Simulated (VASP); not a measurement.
# Li (Im-3m) in VASP: single point with PBEsol

Aim: the single point of Li with PBEsol.

Everything below comes from runs of VASP 6.6.1. Logs are shortened: lines on timing, memory, paths and dates and some standing lists are left out, and cuts for length are marked.

## (1) The cell of the first run

The structure is cubic, space group Im-3m (No. 229). Conventional cell: a = 3.439 Å, b = 3.439 Å, c = 3.439 Å, α = 90.00°, β = 90.00°, γ = 90.00°. Li (site symmetry m-3m) has 14 Li at 2.98 to 3.44 Å within 3.9 Å.

## (2) Single point, PBEsol

File INCAR:

```
PREC     = Accurate       # precision mode
ENCUT    = 750            # plane-wave cutoff, eV
EDIFF    = 1E-6           # SCF threshold, eV
ISMEAR   = 0              # smearing method
SIGMA    = 0.1            # smearing width, eV
LREAL    = False          # projectors in reciprocal space
LASPH    = True           # aspherical terms in the spheres
NELM     = 120            # most SCF steps
ALGO     = Normal         # electronic algorithm
ISIF     = 2              # what is computed and relaxed
LWAVE    = False          # write WAVECAR
LCHARG   = False          # write CHGCAR
GGA      = PS             # functional
NBANDS   = 8              # bands
GGA_COMPAT= False
```

File KPOINTS:

```
regular mesh
0
Gamma
  8 8 8
```

File POSCAR:

```
Li
1.0
   -1.7196562300      1.7196562300      1.7196562300
    1.7196562300     -1.7196562300      1.7196562300
    1.7196562300      1.7196562300     -1.7196562300
Li
1
Direct
    0.0000000000      0.0000000000      0.0000000000
```

Potentials or basis: VASP PAW PBE potentials, release 64 (Li_sv).

The run is started by

```console
$ cat potpaw_PBE.64/Li_sv/POTCAR > POTCAR
$ mpirun -np 1 vasp_std > vasp.out
```

OUTCAR:

```text
PREC = Accurate
   ENCUT = 750
   EDIFF = 1E-6
   ISMEAR = 0
   LREAL = False
   LASPH = True
   NELM = 120
   ISIF = 2
   GGA = PS

 ion  position               nearest neighbor table
   1  0.000  0.000  0.000-

  LATTYP: Found a body centered cubic cell.
 ALAT       =     3.4393124600

  Lattice vectors:

 A1 = (  -1.7196562300,   1.7196562300,   1.7196562300)
 A2 = (   1.7196562300,  -1.7196562300,   1.7196562300)
 A3 = (   1.7196562300,   1.7196562300,  -1.7196562300)

Analysis of symmetry for initial positions (statically):
=====================================================================
 Subroutine PRICEL returns:
 Original cell was already a primitive cell.

 Routine SETGRP: Setting up the symmetry group for a
 body centered cubic supercell.

 Subroutine GETGRP returns: Found 48 space group operations
 (whereof 48 operations were pure point group operations)
 out of a pool of 48 trial point group operations.

The static configuration has the point symmetry O_h .

Analysis of symmetry for dynamics (positions and initial velocities):
=====================================================================
 Subroutine PRICEL returns:
 Original cell was already a primitive cell.

 Routine SETGRP: Setting up the symmetry group for a
 body centered cubic supercell.

 Subroutine GETGRP returns: Found 48 space group operations
 (whereof 48 operations were pure point group operations)
 out of a pool of 48 trial point group operations.

The dynamic configuration has the point symmetry O_h .

 Subroutine INISYM returns: Found 48 space group operations
 (whereof 48 operations are pure point group operations),
 and found     1 'primitive' translations

----------------------------------------------------------------------------------------

                                     Primitive cell

  volume of cell :      20.3416

  direct lattice vectors                    reciprocal lattice vectors
    -1.719656230  1.719656230  1.719656230     0.000000000  0.290755787  0.290755787
     1.719656230 -1.719656230  1.719656230     0.290755787  0.000000000  0.290755787
     1.719656230  1.719656230 -1.719656230     0.290755787  0.290755787  0.000000000

  length of vectors
     2.978531962  2.978531962  2.978531962     0.411190777  0.411190777  0.411190777

  position of ions in fractional coordinates (direct lattice)
[... 76 lines left out ...]
   NELM   =    120;   NELMIN=  2; NELMDL= -5     # of ELM steps
   EDIFF  = 0.1E-05   stopping-criterion for ELM
   LREAL  =      F    real-space projection
   EDIFFG = 0.1E-04   stopping-criterion for IOM
   NSW    =      0    number of steps for IOM
   IBRION =     -1    ionic relax: 0-MD 1-quasi-New 2-CG
   NFREE  =      0    steps in history (QN), initial steepest desc. (CG)
   ISIF   =      2    stress and relaxation
   ISYM   =      2    0-nonsym 1-usesym 2-fastsym
   POTIM  = 0.5000    time-step for ionic-motion
   TEBEG  =    0.0;   TEEND  =   0.0 temperature during run
   PSTRESS=    0.0 pullay stress
   NELECT =       3.0000    total number of electrons
   NUPDOWN=      -1.0000    fix difference up-down
   EMIN   =  10.00;   EMAX   =-10.00  energy-range for DOS
   EFERMI =   0.00;   METHOD = LEGACY
   ISMEAR =     0;   SIGMA  =   0.10  broadening in eV -4-tet -1-fermi 0-gaus
   EFERMI_NEDOS =   21; number of points for ismear=-14 and -15
   IALGO  =     38    algorithm
   IMIX   =      4    mixing-type and parameters
     AMIX     =   0.40;   BMIX     =  1.00
     AMIX_MAG =   1.60;   BMIX_MAG =  1.00
  volume/ion in A,a.u.               =      20.34       137.27
  Fermi-wavevector in a.u.,A,eV,Ry     =   0.864942  1.634503 10.178852  0.748125
  Thomas-Fermi vector in A             =   1.983113
   LORBIT       =      0    0 simple, 1 ext, 2 COOP (PROOUT), +10 PAW based schemes
   GGA     = PS    functional components
   LHFCALC =     F    Hartree Fock is set to
   AEXX    =    0.0000 exact exchange contribution
   IVDW    =     0    specifies the selected vdW correction
   LEPSILON=     F    determine dielectric tensor
   LRPA    =     F    only Hartree local field effects (RPA)
 non-spin polarized calculation
 Gauss-broadening in eV      SIGMA  =   0.10
  energy-cutoff  :      750.00
  volume of cell :       20.34
 maximum number of plane-waves:       962
   NGX = 13   NGY = 13   NGZ = 13

 number of electron       3.0000004 magnetization

 Free energy of the ion-electron system (eV)
  ---------------------------------------------------
  ext. energy  EPLUGINS =         0.00000000
  ---------------------------------------------------
  free energy    TOTEN  =        -1.95716364 eV

  energy without entropy =       -1.95161017  energy(sigma->0) =       -1.95438691

 E-fermi :   0.6567     XC(G=0):  -7.0092

 val. band max:        0.5850968992   @ k =   0.2500   0.2500   0.0000
 cond. band min:       0.7105158519   @ k =   0.3750   0.1250   0.0000
 fundamental gap:      0.1254189527
 Fermi energy:         0.6567169490

 k-point     1 :       0.0000    0.0000    0.0000
  band No.  band energies     occupation
      1     -45.2933      2.00000
      2      -2.9459      2.00000
      3      15.2118      0.00000
      4      15.2118      0.00000
      5      15.2118      0.00000
      6      19.9288      0.00000
      7      19.9288      0.00000
      8      19.9288      0.00000
[... 243 lines left out ...]
 k-point    24 :      -0.3750    0.3750    0.2500
  band No.  band energies     occupation
      1     -45.2687      2.00000
      2       0.9761      0.00001
      3       6.5051      0.00000
      4       8.0193      0.00000
      5      11.4228      0.00000
      6      13.4866      0.00000
      7      17.8486      0.00000
      8      20.9663      0.00000

 [... further k-points ...]

------------------------ aborting loop because EDIFF is reached ----------------------------------------

  FORCE on cell =-STRESS in cart. coord.  units (eV):
  Direction    XX          YY          ZZ          XY          YZ          ZX
  --------------------------------------------------------------------------------------
  -------------------------------------------------------------------------------------
  Total       -0.0153974     -0.0153974     -0.0153974      0.0000000     -0.0000000      0.0000000
  in kB       -1.2127557     -1.2127557     -1.2127557      0.0000000     -0.0000000      0.0000000
  external PRESSURE =      -1.2127557 kB  Pullay stress =       0.0000000 kB

 VOLUME and BASIS-vectors are now :
 -----------------------------------------------------------------------------
  energy-cutoff  :      750.00
  volume of cell :       20.34
      direct lattice vectors                 reciprocal lattice vectors
    -1.719656230  1.719656230  1.719656230     0.000000000  0.290755787  0.290755787
     1.719656230 -1.719656230  1.719656230     0.290755787  0.000000000  0.290755787
     1.719656230  1.719656230 -1.719656230     0.290755787  0.290755787  0.000000000

 POSITION                                       TOTAL-FORCE (eV/Angst)
 -----------------------------------------------------------------------------------
      0.00000      0.00000      0.00000        -0.000000     -0.000000      0.000000
 -----------------------------------------------------------------------------------
    total drift:                               -0.000000     -0.000000     -0.000000

  FREE ENERGIE OF THE ION-ELECTRON SYSTEM (eV)
  ---------------------------------------------------
  free  energy   TOTEN  =        -1.9571636408 eV

  energy  without entropy=       -1.9516101716  energy(sigma->0) =       -1.95438691
```

OSZICAR:

```text
N       E                     dE             d eps       ncg     rms          rms(c)
DAV:   1     0.198223228991E+00    0.19822E+00   -0.85126E+02   464   0.307E+02
DAV:   2    -0.190575145626E+01   -0.21040E+01   -0.20358E+01   672   0.394E+01
DAV:   3    -0.195915290419E+01   -0.53401E-01   -0.53351E-01   568   0.452E+00
DAV:   4    -0.195951682917E+01   -0.36392E-03   -0.36391E-03   696   0.389E-01
DAV:   5    -0.195951816126E+01   -0.13321E-05   -0.13322E-05   592   0.168E-02    0.370E-01
DAV:   6    -0.195799190635E+01    0.15263E-02   -0.64693E-04   696   0.117E-01    0.205E-01
DAV:   7    -0.195714653235E+01    0.84537E-03   -0.13240E-03   632   0.170E-01    0.264E-02
DAV:   8    -0.195716432364E+01   -0.17791E-04   -0.16104E-04   520   0.677E-02    0.585E-03
DAV:   9    -0.195716364083E+01    0.68282E-06   -0.33757E-06   632   0.110E-02
   1 F= -.19571636E+01 E0= -.19543869E+01  d E =-.555347E-02
```

Run time: 7.2 s. Hardware: 1 thread of Intel Xeon 8481C, shared host; peak memory 0.14 GiB.

Results:

```
Free energy            : -1.9572 eV
Pressure               : -0.1 GPa
Band gap on the k mesh : zero (an odd number of electrons rules out a gap without spin polarisation)
```

Levels at points of the mesh, in eV from the Fermi level:
| k point | band 1 | band 2 | band 3 | band 4 | band 5 |
| --- | --- | --- | --- | --- | --- |
| (0.00, 0.00, 0.00) | -45.95 | -3.60 | 14.56 | 14.56 | 14.56 |
| (0.50, 0.00, 0.00) | -45.93 | 0.20 | 3.20 | 10.31 | 11.78 |
| (0.50, 0.50, 0.50) | -45.92 | 5.47 | 5.47 | 5.47 | 7.71 |

Caveat: the PAW data sets were made with another functional, which shifts forces and pressure a little.

The gap in the log of VASP goes by the Fermi energy; the results here count the filled bands.